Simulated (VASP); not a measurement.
Write the native input for VASP 6.6.1 that does the following.

* Task: single point
* Functional: PBE
* Potentials or basis: VASP PAW PBE potentials, release 64 (Ca_sv, O)
* Cutoff: 600 eV
* k mesh: 8 × 8 × 8
* Occupations: gaussian, width 0.01 eV
* Spin: no spin polarisation
* Dipole correction: no
* Further INCAR settings: ALGO = Normal; EDIFF = 1e-06; NBANDS = 15

The structure of CaO lies in POSCAR:

```
CaO
1.0
    0.0000000000      2.3975473918      2.3975473918
    2.3975473918      0.0000000000      2.3975473918
    2.3975473918      2.3975473918      0.0000000000
Ca O
1 1
Direct
    0.0000000000      0.0000000000      0.0000000000
    0.5000000000      0.5000000000      0.5000000000
```

The input as run:

INCAR

```
ALGO     = Normal         # electronic algorithm
EDIFF    = 1E-6           # SCF threshold, eV
ENCUT    = 600            # plane-wave cutoff, eV
GGA      = PE             # functional
GGA_COMPAT= False        
ISIF     = 2              # what is computed and relaxed
ISMEAR   = 0              # smearing method
LASPH    = True           # aspherical terms in the spheres
LCHARG   = False          # write CHGCAR
LREAL    = False          # projectors in reciprocal space
LWAVE    = False          # write WAVECAR
NBANDS   = 15             # bands
NELM     = 120            # most SCF steps
PREC     = Accurate       # precision mode
SIGMA    = 0.01           # smearing width, eV
```

KPOINTS

```
k-points
0
Gamma
  8 8 8
```

Potentials or basis: VASP PAW PBE potentials, release 64 (Ca_sv, O).

The run is started by

```bash
$ cat potpaw_PBE.64/Ca_sv/POTCAR potpaw_PBE.64/O/POTCAR > POTCAR
$ mpirun -np 1 vasp_std > vasp.out
```

Results of the run:

| Item | Value |
| --- | --- |
| Pressure | 2.9 GPa |
| Band gap on the k mesh | 3.63 eV (least direct gap 4.01 eV) |

It took 16 s on 1 thread of Intel(R) Xeon(R) Processor (Emerald Rapids), with other jobs on the host, peak memory 0.16 GiB.
